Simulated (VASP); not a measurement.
# Si3N4 (I-43d) in VASP: notebook

Aim: see how the results for Si3N4 move with the level of theory and the settings. Levels: HSE06, r2SCAN. Tasks: single point, relaxation of cell and atoms.

Program: VASP 6.6.1. These are calculated values, not measurements. Logs are shortened: lines on timing, memory, paths and dates and some standing lists are left out, and cuts for length are marked.

## (1) The cell of the first run

It takes space group I-43d (No. 220, cubic). The conventional cell has a = 6.443 Å, b = 6.443 Å, c = 6.443 Å, α = 90.00°, β = 90.00°, γ = 90.00°. Within 2.3 Å of Si (site symmetry -4) lie 4 N at 1.74 Å. Within 2.3 Å of N (site symmetry 3) lie 3 Si at 1.74 Å.

## (2) Single point, HSE06

Contents of POSCAR:

```
Si3N4
1.0
   -3.2213760741      3.2213760741      3.2213760741
    3.2213760741     -3.2213760741      3.2213760741
    3.2213760741      3.2213760741     -3.2213760741
Si N
6 8
Direct
    0.3750000000      0.2500000000      0.6250000000
    0.6250000000      0.3750000000      0.2500000000
    0.8750000000      0.1250000000      0.7500000000
    0.2500000000      0.6250000000      0.3750000000
    0.7500000000      0.8750000000      0.1250000000
    0.1250000000      0.7500000000      0.8750000000
    0.5000000000      0.0000000000      0.0625071014
    0.5625071014      0.5000000000      0.0000000000
    0.9374928986      0.9374928986      0.9374928986
    0.0000000000      0.5625071014      0.5000000000
    0.4374928986      0.4374928986      0.4374928986
    0.0000000000      0.0625071014      0.5000000000
    0.5000000000      0.0000000000      0.5625071014
    0.0625071014      0.5000000000      0.0000000000
```

Contents of INCAR.step1:

```
SYSTEM = Si3N4
ALGO = Normal
EDIFF = 1E-5
ENCUT = 520
GGA = PE
ISIF = 2
ISMEAR = 0
KPAR = 4
LASPH = .True.
LREAL = .False.
LWAVE = .True.
NBANDS = 45
NELM = 80
PREC = Accurate
SIGMA = 0.01
```

Contents of INCAR.step2:

```
SYSTEM = Si3N4
ALGO = Normal
EDIFF = 1E-7
ENCUT = 520
GGA = PE
HFSCREEN = 0.2079
ISIF = 2
ISMEAR = 0
ISTART = 1
KPAR = 4
LASPH = .True.
LCHARG = .True.
LHFCALC = .True.
LREAL = .False.
LVHAR = .True.
LWAVE = .False.
NBANDS = 45
NELM = 80
PREC = Accurate
PRECFOCK = Fast
SIGMA = 0.01
```

Contents of KPOINTS:

```
k-points
0
Gamma
  4 4 4
  0 0 0
```

Potentials or basis: VASP PAW PBE potentials, release 64 (Si, N).

Launch:

```sh
> cat potpaw_PBE.64/Si/POTCAR potpaw_PBE.64/N/POTCAR > POTCAR
> cp INCAR.step1 INCAR
> mpirun -np 4 vasp_std > vasp.out
> cp INCAR.step2 INCAR
> mpirun -np 4 vasp_std > vasp.out
```

OUTCAR:

```text
SYSTEM = Si3N4
   EDIFF = 1E-7
   ENCUT = 520
   GGA = PE
   HFSCREEN = 0.2079
   ISIF = 2
   ISMEAR = 0
   ISTART = 1
   LASPH = .True.
   LHFCALC = .True.
   LREAL = .False.
   NELM = 80
   PREC = Accurate
   PRECFOCK = Fast

 ion  position               nearest neighbor table
   1  0.375  0.250  0.625-   8 1.74  11 1.74  12 1.74  13 1.74   2 3.01   3 3.01   5 3.01   4 3.01
                             2 3.01   4 3.01   3 3.01   5 3.01
   2  0.625  0.375  0.250-   7 1.74   8 1.74  10 1.74  11 1.74   6 3.01   4 3.01   1 3.01   5 3.01
                             1 3.01   4 3.01   5 3.01   6 3.01
   3  0.875  0.125  0.750-   9 1.74  12 1.74  13 1.74  14 1.74   4 3.01   6 3.01   5 3.01   1 3.01
                             1 3.01   5 3.01   6 3.01   4 3.01
   4  0.250  0.625  0.375-  10 1.74  11 1.74  13 1.74  14 1.74   2 3.01   3 3.01   1 3.01   3 3.01
                             6 3.01   6 3.01   1 3.01   2 3.01
   5  0.750  0.875  0.125-   7 1.74   8 1.74   9 1.74  12 1.74   3 3.01   2 3.01   3 3.01   6 3.01
                             1 3.01   2 3.01   1 3.01   6 3.01
   6  0.125  0.750  0.875-   7 1.74   9 1.74  10 1.74  14 1.74   3 3.01   2 3.01   5 3.01   4 3.01
                             5 3.01   4 3.01   3 3.01   2 3.01
   7  0.500  0.000  0.063-   2 1.74   5 1.74   6 1.74
   8  0.563  0.500  0.000-   1 1.74   2 1.74   5 1.74
   9  0.937  0.937  0.937-   3 1.74   5 1.74   6 1.74
  10  0.000  0.563  0.500-   2 1.74   4 1.74   6 1.74
  11  0.437  0.437  0.437-   1 1.74   2 1.74   4 1.74
  12  0.000  0.063  0.500-   1 1.74   3 1.74   5 1.74
  13  0.500  0.000  0.563-   1 1.74   3 1.74   4 1.74
  14  0.063  0.500  0.000-   3 1.74   4 1.74   6 1.74

  LATTYP: Found a body centered cubic cell.
 ALAT       =     6.4427521482

  Lattice vectors:

 A1 = (  -3.2213760741,   3.2213760741,   3.2213760741)
 A2 = (   3.2213760741,  -3.2213760741,   3.2213760741)
 A3 = (   3.2213760741,   3.2213760741,  -3.2213760741)

Analysis of symmetry for initial positions (statically):
=====================================================================
 Subroutine PRICEL returns:
 Original cell was already a primitive cell.

 Routine SETGRP: Setting up the symmetry group for a
 body centered cubic supercell.

 Subroutine GETGRP returns: Found 24 space group operations
 (whereof  3 operations were pure point group operations)
 out of a pool of 48 trial point group operations.

The static configuration has the point symmetry C_3 .
 The point group associated with its full space group is T_d .

Analysis of symmetry for dynamics (positions and initial velocities):
=====================================================================
 Subroutine PRICEL returns:
 Original cell was already a primitive cell.

 Routine SETGRP: Setting up the symmetry group for a
 body centered cubic supercell.

 Subroutine GETGRP returns: Found 24 space group operations
 (whereof  3 operations were pure point group operations)
 out of a pool of 48 trial point group operations.

The dynamic configuration has the point symmetry C_3 .
 The point group associated with its full space group is T_d .

 Subroutine INISYM returns: Found 24 space group operations
 (whereof  3 operations are pure point group operations),
 and found     1 'primitive' translations

----------------------------------------------------------------------------------------

                                     Primitive cell

  volume of cell :     133.7163

  direct lattice vectors                    reciprocal lattice vectors
    -3.221376074  3.221376074  3.221376074     0.000000000  0.155213172  0.155213172
     3.221376074 -3.221376074  3.221376074     0.155213172  0.000000000  0.155213172
     3.221376074  3.221376074 -3.221376074     0.155213172  0.155213172  0.000000000

  length of vectors
     5.579587031  5.579587031  5.579587031     0.219504573  0.219504573  0.219504573

  position of ions in fractional coordinates (direct lattice)
     0.375000000  0.250000000  0.625000000
     0.625000000  0.375000000  0.250000000
     0.875000000  0.125000000  0.750000000
     0.250000000  0.625000000  0.375000000
     0.750000000  0.875000000  0.125000000
     0.125000000  0.750000000  0.875000000
     0.500000000  0.000000000  0.062507101
     0.562507101  0.500000000  0.000000000
     0.937492899  0.937492899  0.937492899
[... 48 lines left out ...]

 Following reciprocal coordinates:
            Coordinates               Weight
  0.000000  0.000000  0.000000      1.000000
  0.250000  0.000000  0.000000     12.000000
  0.500000  0.000000  0.000000      6.000000
  0.250000  0.250000  0.000000     24.000000
  0.250000  0.250000  0.250000      2.000000
 -0.250000  0.250000  0.250000      6.000000
  0.500000  0.500000  0.250000     12.000000
  0.500000  0.500000  0.500000      1.000000
   k-points           NKPTS =      8   k-points in BZ     NKDIM =     64   number of bands    NBANDS=     45
   number of dos      NEDOS =    301   number of ions     NIONS =     14
   total plane-waves  NPLWV =  74088
   dimension x,y,z NGX =    42 NGY =   42 NGZ =   42
   dimension x,y,z NGXF=    84 NGYF=   84 NGZF=   84
   ions per type =               6   8
   NGX,Y,Z   is equivalent  to a cutoff of  12.51, 12.51, 12.51 a.u.
   NGXF,Y,Z  is equivalent  to a cutoff of  25.03, 25.03, 25.03 a.u.
 SYSTEM =  Si3N4
   PREC   = accura    normal or accurate (medium, high low for compatibility)
   ISTART =      1    job   : 0-new  1-cont  2-samecut
   ICHARG =      0    charge: 1-file 2-atom 10-const
   ISPIN  =      1    spin polarized calculation?
   LNONCOLLINEAR =      F non collinear calculations
   LSORBIT =      F    spin-orbit coupling
   LASPH  =      T    aspherical Exc in radial PAW
   ENCUT  =  520.0 eV  38.22 Ry    6.18 a.u.  10.37 10.37 10.37*2*pi/ulx,y,z
   NELM   =     80;   NELMIN=  2; NELMDL=  0     # of ELM steps
   EDIFF  = 0.1E-06   stopping-criterion for ELM
   LREAL  =      F    real-space projection
   EDIFFG = 0.1E-05   stopping-criterion for IOM
   NSW    =      0    number of steps for IOM
   IBRION =     -1    ionic relax: 0-MD 1-quasi-New 2-CG
   NFREE  =      0    steps in history (QN), initial steepest desc. (CG)
   ISIF   =      2    stress and relaxation
   ISYM   =      3    0-nonsym 1-usesym 2-fastsym
   POTIM  = 0.5000    time-step for ionic-motion
   TEBEG  =    0.0;   TEEND  =   0.0 temperature during run
   PSTRESS=    0.0 pullay stress
   NELECT =      64.0000    total number of electrons
   NUPDOWN=      -1.0000    fix difference up-down
   EMIN   =  10.00;   EMAX   =-10.00  energy-range for DOS
   EFERMI =   0.00;   METHOD = LEGACY
   ISMEAR =     0;   SIGMA  =   0.01  broadening in eV -4-tet -1-fermi 0-gaus
   EFERMI_NEDOS =   21; number of points for ismear=-14 and -15
   IALGO  =     38    algorithm
   IMIX   =      1    mixing-type and parameters
     AMIX     =   0.40;   BMIX     =  1.00
     AMIX_MAG =   1.60;   BMIX_MAG =  1.00
  volume/ion in A,a.u.               =       9.55        64.45
  Fermi-wavevector in a.u.,A,eV,Ry     =   1.280580  2.419945 22.311993  1.639885
  Thomas-Fermi vector in A             =   2.413000
   LORBIT       =      0    0 simple, 1 ext, 2 COOP (PROOUT), +10 PAW based schemes
   GGA     = PE    functional components
   LHFCALC =     T    Hartree Fock is set to
   PRECFOCK=fast      Normal, Fast or Accurate (Low or Medium for compatibility)
   ENCUT4O =  -1.0   cutoff for four orbital integrals eV
   NKREDX  =     1    reduce k-point grid by
   NKREDY  =     1    reduce k-point grid by
   NKREDZ  =     1    reduce k-point grid by
   AEXX    =    0.2500 exact exchange contribution
   HFSCREEN=    0.2079 screening length (either q_TF or 0.3 A-1)
   HFSCREENC=   0.2079 screening length for correlation (either q_TF or 0.3 A-1)
   ENCUTFOCK=  -1.0 apply spherical cutoff to Coloumb kernel
   IVDW    =     0    specifies the selected vdW correction
   LEPSILON=     F    determine dielectric tensor
   LRPA    =     F    only Hartree local field effects (RPA)
 non-spin polarized calculation
 Gauss-broadening in eV      SIGMA  =   0.01
  energy-cutoff  :      520.00
  volume of cell :      133.72
 maximum number of plane-waves:      3624
 NGX is ok and might be reduce to    42

 number of electron      64.0000005 magnetization

 Free energy of the ion-electron system (eV)
  ---------------------------------------------------
  ext. energy  EPLUGINS =         0.00000000
  ---------------------------------------------------
  free energy    TOTEN  =      -135.47158250 eV

  energy without entropy =     -135.47158250  energy(sigma->0) =     -135.47158250

 E-fermi :   6.9625     XC(G=0):  -9.4185

 val. band max:        6.9056283705   @ k =   0.5000   0.0000   0.0000
 cond. band min:      12.4402805675   @ k =  -0.2500   0.2500   0.2500
 fundamental gap:      5.5346521970
 Fermi energy:         6.9624580443

 k-point     1 :       0.0000    0.0000    0.0000
  band No.  band energies     occupation
      1     -12.9673      2.00000
      2      -9.8467      2.00000
      3      -9.8467      2.00000
      4      -9.8467      2.00000
      5      -9.3054      2.00000
      6      -9.3054      2.00000
[... 365 lines left out ...]
     43      17.4262      0.00000
     44      17.4262      0.00000
 [bands above 44 left out]

------------------------ aborting loop because EDIFF is reached ----------------------------------------

  FORCE on cell =-STRESS in cart. coord.  units (eV):
  Direction    XX          YY          ZZ          XY          YZ          ZX
  --------------------------------------------------------------------------------------
  -------------------------------------------------------------------------------------
  Total       -1.3665101     -1.3665101     -1.3665101      0.0000000      0.0000000      0.0000000
  in kB      -16.3734109    -16.3734109    -16.3734109      0.0000000      0.0000000      0.0000000
  external PRESSURE =     -16.3734109 kB  Pullay stress =       0.0000000 kB

 VOLUME and BASIS-vectors are now :
 -----------------------------------------------------------------------------
  energy-cutoff  :      520.00
  volume of cell :      133.72
      direct lattice vectors                 reciprocal lattice vectors
    -3.221376074  3.221376074  3.221376074     0.000000000  0.155213172  0.155213172
     3.221376074 -3.221376074  3.221376074     0.155213172  0.000000000  0.155213172
     3.221376074  3.221376074 -3.221376074     0.155213172  0.155213172  0.000000000

 POSITION                                       TOTAL-FORCE (eV/Angst)
 -----------------------------------------------------------------------------------
      1.61069      2.41603      0.00000         0.000000     -0.000000      0.000000
      0.00000      1.61069      2.41603         0.000000     -0.000000      0.000000
      0.00000      4.83206      0.80534         0.000000     -0.000000      0.000000
      2.41603      0.00000      1.61069         0.000000     -0.000000      0.000000
      0.80534      0.00000      4.83206         0.000000     -0.000000      0.000000
      4.83206      0.80534      0.00000         0.000000     -0.000000      0.000000
     -1.40933      1.81205      1.40933         0.002662      0.002662     -0.002662
     -0.20136      0.20136      3.42273        -0.002662      0.002662      0.002662
      3.02002      3.02002      3.02002        -0.002662     -0.002662     -0.002662
      3.42273     -0.20136      0.20136         0.002662     -0.002662      0.002662
      1.40933      1.40933      1.40933        -0.002662     -0.002662     -0.002662
      1.81205      1.40933     -1.40933         0.002662     -0.002662      0.002662
      0.20136      3.42273     -0.20136         0.002662      0.002662     -0.002662
      1.40933     -1.40933      1.81205        -0.002662      0.002662      0.002662
 -----------------------------------------------------------------------------------
    total drift:                               -0.000002     -0.000002     -0.000002

  FREE ENERGIE OF THE ION-ELECTRON SYSTEM (eV)
  ---------------------------------------------------
  free  energy   TOTEN  =      -135.4715825046 eV

  energy  without entropy=     -135.4715825046  energy(sigma->0) =     -135.47158250
```

Run time: 11 min. Hardware: 4 MPI ranks of Intel Xeon 6975P-C (Granite Rapids), shared host; peak memory 0.38 GiB.

Results:

```
Free energy            : -135.4716 eV
Pressure               : -1.6 GPa
Largest force          : 0.005 eV/Å
Band gap on the k mesh : 5.53 eV (least direct gap 5.77 eV)
```

Forces in eV/Å, atoms in the order of the input:
```
Si   0.000  0.000  0.000
Si   0.000  0.000  0.000
Si   0.000  0.000  0.000
Si   0.000  0.000  0.000
Si   0.000  0.000  0.000
Si   0.000  0.000  0.000
N    0.003  0.003 -0.003
N   -0.003  0.003  0.003
N   -0.003 -0.003 -0.003
N    0.003 -0.003  0.003
N   -0.003 -0.003 -0.003
N    0.003 -0.003  0.003
N    0.003  0.003 -0.003
N   -0.003  0.003  0.003
```

Caveat: the PAW data sets were made with another functional, which shifts forces and pressure a little. A k mesh can miss the band edges.

## (3) Relaxation of cell and atoms, r2SCAN

This run uses another cell than the first one, of 9.76 Å³/atom.

Contents of POSCAR:

```
Si3N4
1.0
   -3.2451927048      3.2451927048      3.2451927048
    3.2451927048     -3.2451927048      3.2451927048
    3.2451927048      3.2451927048     -3.2451927048
Si N
6 8
Direct
    0.3750000000      0.2500000000      0.6250000000
    0.6250000000      0.3750000000      0.2500000000
    0.8750000000      0.1250000000      0.7500000000
    0.2500000000      0.6250000000      0.3750000000
    0.7500000000      0.8750000000      0.1250000000
    0.1250000000      0.7500000000      0.8750000000
    0.5000000000      0.0000000000      0.0627124369
    0.5627124369      0.5000000000      0.0000000000
    0.9372875631      0.9372875631      0.9372875631
    0.0000000000      0.5627124369      0.5000000000
    0.4372875631      0.4372875631      0.4372875631
    0.0000000000      0.0627124369      0.5000000000
    0.5000000000      0.0000000000      0.5627124369
    0.0627124369      0.5000000000      0.0000000000
```

Contents of INCAR.step1:

```
ALGO = Normal
EDIFF = 1E-4
ENCUT = 600
GGA = PE
ISMEAR = -1
LASPH = T
LCHARG = F
LREAL = F
LWAVE = T
NELM = 60
PREC = Accurate
SIGMA = 0.02
```

Contents of INCAR.step2:

```
ALGO = Normal
EDIFF = 1E-6
EDIFFG = -0.005
ENCUT = 600
IBRION = 2
ISIF = 3
ISMEAR = -1
ISTART = 1
LASPH = T
LCHARG = F
LMIXTAU = T
LREAL = F
LWAVE = F
METAGGA = R2SCAN
NELM = 60
NSW = 80
PREC = Accurate
SIGMA = 0.02
```

Contents of KPOINTS:

```
k-points
0
Gamma
  6 6 6
```

Potentials or basis: VASP PAW PBE potentials, release 64 (Si, N).

Launch:

```sh
> cat potpaw_PBE.64/Si/POTCAR potpaw_PBE.64/N/POTCAR > POTCAR
> cp INCAR.step1 INCAR
> mpirun -np 1 vasp_std > vasp.out
> cp INCAR.step2 INCAR
> mpirun -np 1 vasp_std > vasp.out
```

Wall time 53 min (1 thread of Intel Xeon Platinum 8175M at 2.50GHz (Skylake/Cascade Lake), shared host); peak memory 0.4 GiB.

It converged, with:

```yaml
Free_energy: -142.7739 eV
Relaxed_volume: 9.55 Å³/atom
Relaxed_cell: a = 5.580 Å, b = 5.580 Å, c = 5.580 Å, α = 109.47°, β = 109.47°, γ = 109.47°
Space_group_after_relaxing_to_0.1_Å: I-43d (No. 220)
Energy_gained_by_relaxing: 4.1 meV/atom
Ionic_steps: 8
Pressure_after_relaxing: 0.0 GPa
Largest_force_after_relaxing: 0.004 eV/Å
Band_gap_on_the_k_mesh: 4.75 eV (least direct gap 4.93 eV)
```

Forces on the atoms (eV/Å):
```
Si   0.000  0.000  0.000
Si   0.000  0.000  0.000
Si   0.000  0.000  0.000
Si   0.000  0.000  0.000
Si   0.000  0.000  0.000
Si   0.000  0.000  0.000
N   -0.003 -0.003  0.003
N    0.003 -0.003 -0.003
N    0.003  0.003  0.003
N   -0.003  0.003 -0.003
N    0.003  0.003  0.003
N   -0.003  0.003 -0.003
N   -0.003 -0.003  0.003
N    0.003 -0.003 -0.003
```

The path:
```
step  energy change (eV)  largest force (eV/Å)  pressure (GPa)  volume (Å³)
   1              0.0000                0.0496           -6.02       136.70
   2              0.0650                0.1038            9.59       129.58
   3             -0.0569                0.0103           -0.08       133.76
   4             -0.0569                0.0114            0.05       133.70
   5             -0.0569                0.0083           -0.06       133.75
   6             -0.0569                0.0035           -0.10       133.77
   7             -0.0569                0.0066           -0.08       133.76
   8             -0.0570                0.0044           -0.04       133.73
```

Final structure:
```yaml
crystal:
  lattice:
    - [-3.22152, 3.22152, 3.22152]
    - [3.22152, -3.22152, 3.22152]
    - [3.22152, 3.22152, -3.22152]
  atoms:
    - { symbol: Si, position: [0.37500, 0.25000, 0.62500] }
    - { symbol: Si, position: [0.62500, 0.37500, 0.25000] }
    - { symbol: Si, position: [0.87500, 0.12500, 0.75000] }
    - { symbol: Si, position: [0.25000, 0.62500, 0.37500] }
    - { symbol: Si, position: [0.75000, 0.87500, 0.12500] }
    - { symbol: Si, position: [0.12500, 0.75000, 0.87500] }
    - { symbol: N, position: [0.50000, 0.00000, 0.06271] }
    - { symbol: N, position: [0.56271, 0.50000, 0.00000] }
    - { symbol: N, position: [0.93729, 0.93729, 0.93729] }
    - { symbol: N, position: [0.00000, 0.56271, 0.50000] }
    - { symbol: N, position: [0.43729, 0.43729, 0.43729] }
    - { symbol: N, position: [0.00000, 0.06271, 0.50000] }
    - { symbol: N, position: [0.50000, 0.00000, 0.56271] }
    - { symbol: N, position: [0.06271, 0.50000, 0.00000] }
```

Levels at points of the mesh, in eV from the valence-band top:
| k point | band 30 | band 31 | band 32 | band 33 | band 34 | band 35 |
| --- | --- | --- | --- | --- | --- | --- |
| (0.00, 0.00, 0.00) | -0.16 | -0.16 | -0.08 | 5.28 | 5.28 | 5.40 |
| (0.50, 0.00, 0.00) | -1.32 | -0.02 | -0.02 | 5.64 | 5.64 | 6.76 |
| (0.50, 0.50, 0.50) | -1.98 | -1.25 | -1.25 | 6.11 | 6.11 | 6.11 |

Caveat: the PAW data sets were made with another functional, which shifts forces and pressure a little. A k mesh can miss the band edges.
